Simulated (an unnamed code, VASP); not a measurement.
**SrCl2: VASP beside the unnamed code**

```
Sr Cl
1.0
     4.43157    0.00000    0.00000
    -2.21578    3.83785    0.00000
     0.00000    0.00000   30.64340
Sr Cl
1 2
Cartesian
  0.0000 0.0000 9.0000
  0.0000 2.5586 10.3926
  2.2158 1.2793 7.6074
```

Alike in both runs: task single point; functional r2SCAN; k mesh 6 × 6 × 1; no spin polarisation.

|  | VASP | unnamed code |
| --- | --- | --- |
| version | VASP 6.6.1 | unnamed code |
| potentials or method | VASP PAW PBE potentials, release 64 (Sr_sv, Cl) | plane waves, PAW |
| plane-wave cutoff (eV) | 520 | 500 |
| occupations | gaussian, width 0.01 eV | fixed |
| valence electrons in the cell | 24 | 24 |

The unnamed code gave:

- gap on the k mesh at the Fermi level (eV): 6.62
- rms of the force components (eV/Å): 0.002

Question: Which values does VASP return?

Answer: gap on the k mesh at the Fermi level (eV): 6.62; rms of the force components (eV/Å): 0.007.

VASP's potentials were made for PBE, not for r2SCAN. Atom by atom the forces differ by 0.009 eV/Å (rms over components). The unnamed code's warnings: xc potential rough in thin density.

Run times:

|  | VASP | unnamed code |
| --- | --- | --- |
| wall time | not given | 10 s |
| run on | 1 core | 2 threads |
| processor | Intel Xeon 6975P-C (Granite Rapids) | AMD EPYC 7R13 (Zen 3) |
| launch command | `mpirun -np 1 vasp_std > vasp.out` | `dft run input.yaml --threads 2 --pin off --max-ram 29491MiB --backend cpu --events-out ev --progress --plain --runs-dir out` |

Each run was timed once on a shared host, so it is rough. A run may also have computed things that aren't shown. The unnamed code was a development build.
